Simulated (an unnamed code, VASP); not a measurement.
# GaP: VASP beside the unnamed code

```
Ga P
1.0
    -0.07600    2.73116    2.73116
     2.73116   -0.07600    2.73116
     2.73116    2.73116   -0.07600
Ga P
1 1
Direct
  0.99829 0.99829 0.99829
  0.25171 0.25171 0.25171
```

Change from the starting cell: epitaxial_111 strain +3.0%.

Alike in both runs: task single point; functional r2SCAN; k mesh 8 × 8 × 8; no spin polarisation.

|  | VASP | unnamed code |
| --- | --- | --- |
| version | VASP 6.6.1 | unnamed code |
| potentials or method | VASP PAW PBE potentials, release 64 (Ga_d, P) | plane waves, PAW |
| plane-wave cutoff (eV) | 520 | 500 |
| occupations | gaussian, width 0.01 eV | fixed |
| valence electrons in the cell | 18 | 18 |

```csv
,VASP,unnamed code,unnamed code less VASP
gap on the k mesh at the Fermi level (eV),1.30,1.31,+0.006
pressure (GPa),-3.7,-3.7,+0.02
"traceless stress, the component that is largest in VASP (GPa)",1.84,1.83,-0.002
rms of the force components (eV/Å),0.005,0.003,-0.0020
```

VASP's potentials were made for PBE, not for r2SCAN. Atom by atom the forces differ by 0.002 eV/Å (rms over components).

Run times:

|  | VASP | unnamed code |
| --- | --- | --- |
| wall time | not given | 3.4 s |
| run on | 1 core | 2 threads |
| processor | Intel Xeon 8259CL | AMD EPYC 7R13 (Zen 3) |
| launch command | `mpirun -np 1 vasp_std > vasp.out` | `dft run input.yaml --threads 2 --pin off --max-ram 29491MiB --backend cpu --events-out ev --progress --plain --runs-dir out` |

Each time is that of a single run on a shared host, so it is rough. A run may also have computed things that aren't shown. The unnamed code was a development build.
